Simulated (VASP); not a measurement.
Input of a VASP 6.6.1 run:

The input INCAR:

```
SYSTEM = NbC7
PREC = Accurate
ENCUT = 600
EDIFF = 1E-6
ISMEAR = 0
SIGMA = 0.2
LREAL = .FALSE.
LASPH = .TRUE.
NELM = 120
ALGO = Normal
ISIF = 2
LWAVE = .FALSE.
LCHARG = .FALSE.
GGA = PE
NBANDS = 30
GGA_COMPAT = .FALSE.
```

File KPOINTS:

```
Automatic mesh
0
G
  3 3 4
  0 0 0
```

Contents of POSCAR:

```
NbC7
1.0
    5.5983528855      0.0000000000      0.0000000000
   -2.7991764427      4.8483158182      0.0000000000
    0.0000000000      0.0000000000      4.1451056256
Nb C
1 7
Direct
    0.0000000000      0.0000000000      0.7795272129
    0.3854571999      0.0001994183      0.7793257002
    0.9998005817      0.3852577816      0.7793257002
    0.6147422184      0.6145428001      0.7793257002
    0.6145428001      0.9998005817      0.7793257002
    0.0001994183      0.6147422184      0.7793257002
    0.3852577816      0.3854571999      0.7793257002
    0.0000000000      0.0000000000      0.2796161159
```

Potentials or basis: VASP PAW PBE potentials, release 64 (Nb_sv, C).

Launch:

```sh
$ cat potpaw_PBE.64/Nb_sv/POTCAR potpaw_PBE.64/C/POTCAR > POTCAR
$ mpirun -np 1 vasp_std > vasp.out
```

Q: What does it give for the band gap on the k mesh?

A: Zero (an odd number of electrons rules out a gap without spin polarisation).

Q: Predict the pressure.

A: -0.5 GPa.

Q: What does it give for the largest force?

A: 0.121 eV/Å.

Forces on the atoms (eV/Å):
```
Nb   0.000  0.000  0.000
C   -0.121 -0.004  0.000
C    0.064 -0.103  0.000
C    0.057  0.107  0.000
C    0.121  0.004  0.000
C   -0.064  0.103  0.000
C   -0.057 -0.107  0.000
C    0.000  0.000 -0.002
```

Caveat: the k points lie up to 0.43 Å⁻¹ apart, too coarse for converged energies and pressures of a metal; an odd number of electrons without spin polarisation forces a metal; a magnetic or distorted state may lie lower.

Timing: the PBE single point behind this (8 atoms in its input) needed 71 s of wall time on one MPI rank of Intel Xeon (Emerald Rapids). The host was shared, so the time is rough.
